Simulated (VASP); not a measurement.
Input of a VASP 6.6.1 run:

File INCAR:

```
SYSTEM = CsLiCr2Te2S3
  ALGO = Normal
  EDIFF = 1E-6
  ENCUT = 520
  GGA = PE
  ISIF = 2
  ISMEAR = -1
  ISPIN = 2
  LASPH = .True.
  LCHARG = .False.
  LMAXMIX = 4
  LORBIT = 11
  LREAL = .False.
  LWAVE = .False.
  MAGMOM = 0 0 3 3 0 0 0 0 0
  NBANDS = 47
  NELM = 150
  PREC = Accurate
  SIGMA = 0.05
```

The input KPOINTS:

```
k-points
0
Gamma
  4 4 4
  0 0 0
```

The input POSCAR:

```
CsLiCr2Te2S3
1.0
    3.2223299236      1.8604115814      6.0573040538
   -3.2223299236      1.8604115814      6.0573040538
    0.0000000000     -3.7208275650      6.0573027017
Cs Li Cr Te S
1 1 2 2 3
Direct
    0.0000000000      0.0000000000      0.0000000000
    0.5000000000      0.5000000000      0.5000000000
    0.7919808689      0.7919808689      0.7919808689
    0.2080191311      0.2080191311      0.2080191311
    0.6595856754      0.6595856754      0.6595856754
    0.3404143246      0.3404143246      0.3404143246
    0.1378985256      0.8621014744      0.5000000000
    0.5000000000      0.1378985256      0.8621014744
    0.8621014744      0.5000000000      0.1378985256
```

Potentials or basis: VASP PAW PBE potentials, release 64 (Cs_sv, Li_sv, Cr_pv, Te, S).

Launch:

```sh
$ cat potpaw_PBE.64/Cs_sv/POTCAR potpaw_PBE.64/Li_sv/POTCAR potpaw_PBE.64/Cr_pv/POTCAR potpaw_PBE.64/Te/POTCAR potpaw_PBE.64/S/POTCAR > POTCAR
$ mpirun -np 1 vasp_std > vasp.out
```

Q: Estimate the largest force.

A: 0.013 eV/Å.

Q: Predict the band gap on the k mesh.

A: Zero (filled and empty bands overlap).

Q: Predict the site moments.

A: Cs -0.01; Li +0.01; Cr +2.22; Te -0.20; S -0.07 μB.

Q: Predict the net moment.

A: 4.01 μB per cell.

Forces on the atoms (eV/Å):
```
Cs   0.000  0.000  0.000
Li   0.000  0.000  0.000
Cr   0.000  0.000 -0.010
Cr   0.000  0.000  0.010
Te   0.000  0.000  0.013
Te   0.000  0.000 -0.013
S    0.002  0.000  0.000
S   -0.001  0.002  0.000
S   -0.001 -0.002  0.000
```

Caveat: spin-orbit coupling is left out, which moves the levels of the heavy elements; the run started ferromagnetic, and an antiferromagnetic order may lie lower in energy. With open d or f shells a metallic result of PBE can be an artefact of self-interaction; +U or a hybrid may open a gap.

Time and hardware: the PBE single point behind this (9 atoms in its input) took 18 min of wall time on one MPI rank of Intel Xeon 8481C. The host was shared with other jobs.
